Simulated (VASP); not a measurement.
A run of VASP 6.6.1 is set up as follows.

Contents of POSCAR:

```
NiO
1.0
    0.0000000000      2.0740483951      2.0740483951
    2.0740483951      0.0000000000      2.0740483951
    2.0740483951      2.0740483951      0.0000000000
Ni O
1 1
Direct
    0.0000000000      0.0000000000      0.0000000000
    0.5000000000      0.5000000000      0.5000000000
```

File INCAR.step1:

```
SYSTEM = NiO
ALGO     = Normal         ! electronic algorithm
EDIFF    = 1E-5           ! SCF threshold, eV
ENCUT    = 640            ! plane-wave cutoff, eV
GGA      = PE             ! functional
GGA_COMPAT= .False.      
ISIF     = 2              ! what is computed and relaxed
ISMEAR   = -1             ! smearing method
ISPIN    = 2              ! spin polarisation
KPAR     = 8            
LASPH    = .True.         ! aspherical terms in the spheres
LCHARG   = .False.        ! write CHGCAR
LMAXMIX  = 4              ! l up to which the mixer works
LORBIT   = 11             ! projections on sites
LREAL    = .False.        ! projectors in reciprocal space
LWAVE    = .True.         ! write WAVECAR
MAGMOM   = 1 0            ! initial moments
NBANDS   = 19             ! bands
NELM     = 200            ! most SCF steps
PREC     = Accurate       ! precision mode
SIGMA    = 0.05           ! smearing width, eV
```

File INCAR.step2:

```
SYSTEM = NiO
AEXX     = 0.25           ! exact-exchange fraction
ALGO     = Normal         ! electronic algorithm
EDIFF    = 1E-6           ! SCF threshold, eV
ENCUT    = 640            ! plane-wave cutoff, eV
GGA      = PS             ! functional
GGA_COMPAT= .False.      
HFSCREEN = 0.207          ! screening, 1/A
ISIF     = 2              ! what is computed and relaxed
ISMEAR   = -1             ! smearing method
ISPIN    = 2              ! spin polarisation
ISTART   = 1            
KPAR     = 8            
LASPH    = .True.         ! aspherical terms in the spheres
LCHARG   = .False.        ! write CHGCAR
LHFCALC  = .True.         ! exact exchange
LMAXMIX  = 4              ! l up to which the mixer works
LORBIT   = 11             ! projections on sites
LREAL    = .False.        ! projectors in reciprocal space
LWAVE    = .False.        ! write WAVECAR
MAGMOM   = 1 0            ! initial moments
NBANDS   = 19             ! bands
NELM     = 200            ! most SCF steps
PREC     = Accurate       ! precision mode
PRECFOCK = Normal       
SIGMA    = 0.05           ! smearing width, eV
```

KPOINTS

```
k-points
0
Gamma
  6 6 6
  0 0 0
```

Potentials or basis: VASP PAW PBE potentials, release 64 (Ni, O).

Run with:

```console
$ cat potpaw_PBE.64/Ni/POTCAR potpaw_PBE.64/O/POTCAR > POTCAR
$ cp INCAR.step1 INCAR
$ mpirun -np 8 vasp_std > vasp.out
$ cp INCAR.step2 INCAR
$ mpirun -np 8 vasp_std > vasp.out
```

Problem. What does it give for the band gap on the k mesh?

Solution. 2.71 eV (least direct gap 3.81 eV).

Problem. Predict the net moment.

Solution. 2.00 μB per cell.

Problem. What does it give for the pressure?

Solution. 0.2 GPa.

Caveat: the k points lie up to 0.44 Å⁻¹ apart; the PAW data sets were made with another functional, which shifts forces and pressure a little; a cell with one magnetic atom can't hold antiferromagnetic order, which such compounds often take. A k mesh can miss the band edges.

The VASP run behind this (2 atoms in its input) took 11 min of wall time on 8 MPI ranks of Intel Xeon Platinum 8259CL (Skylake/Cascade Lake). The host was shared with other jobs, which can slow a run.
